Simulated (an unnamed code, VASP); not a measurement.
**One calculation of AlNi, two programs**

Contents of INCAR:

```
SYSTEM = AlNi
PREC = Accurate
ENCUT = 520
EDIFF = 1E-7
ISMEAR = 0
SIGMA = 0.15
LREAL = .False.
LASPH = .True.
NELM = 100
ALGO = Fast
ISIF = 2
LWAVE = .False.
LCHARG = .False.
GGA = PE
NBANDS = 14
```

Contents of KPOINTS:

```
Automatic mesh
0
Gamma
  16 16 16
  0 0 0
```

Contents of POSCAR:

```
AlNi
1.0
    2.1447433238     -2.1447078321      0.0000000000
    2.1447433238      2.1447078321      0.0000000000
    0.0000000000      0.0000000000      2.9004437058
Al Ni
1 1
Direct
    0.0000000000      0.0000000000      0.0000000000
    0.5000000000      0.5000000000      0.5000000000
```

Input for the unnamed code:

```yaml
crystal:
  lattice:
    - [2.1447433238, -2.1447078321, 0.0]
    - [2.1447433238, 2.1447078321, 0.0]
    - [0.0, 0.0, 2.9004437058]
  atoms:
    - { symbol: Al, position: [0.0, 0.0, 0.0] }
    - { symbol: Ni, position: [0.5, 0.5, 0.5] }
basis:
  ecutwfc: 520.0
kpoints:
  mp_grid: { grid: [16, 16, 16] }
hamiltonian:
  xc: pbe
  pseudopotentials: { kind: paw, paw: { folder: soft_1 } }
scf:
  occupations: { method: gaussian, width: 0.15 }
output:
  forces: true
  stress: true
  eigenvalues: true
  write_density: true
  write_potential: true
  elf: true
  volumetric_format: npy
```

Alike in both runs: task single point; functional PBE; k mesh 16 × 16 × 16; occupations gaussian, width 0.15 eV; no spin polarisation.

|  | VASP | unnamed code |
| --- | --- | --- |
| version | VASP 6.6.1 | unnamed code |
| potentials or method | VASP PAW PBE potentials, release 64 (Al, Ni) | scalar-relativistic, plane waves, PAW |
| plane-wave cutoff (eV) | 520 | 520 |
| valence electrons in the cell | 13 | 21 |

The unnamed code gave:

- gap on the k mesh at the Fermi level (eV): none
- pressure (GPa): -12.4
- traceless stress, the component that is largest in VASP (GPa): 1.82

Q: What did VASP give for the same quantities?

A: gap on the k mesh at the Fermi level (eV): none; pressure (GPa): -12.5; traceless stress, the component that is largest in VASP (GPa): 1.87.

A gap of «none» marks a metal or a gap that the smearing closes. VASP's potentials hold 13 valence electrons a cell and the unnamed code's 21, so a difference there can come from the potentials and not from the codes. The unnamed code's warnings: near symmetry operations not taken.

Cost of the runs:

- unnamed code: 22 s of wall time on 2 threads of an Arm Neoverse N1, started by `dft run input.yaml --threads 2 --pin off --max-ram 4096MiB --backend cpu --events-out ev --progress --plain --runs-dir out`.

Each run was timed once on a shared host, so it is rough. A time includes anything else that the run computed. The unnamed code was a development build.
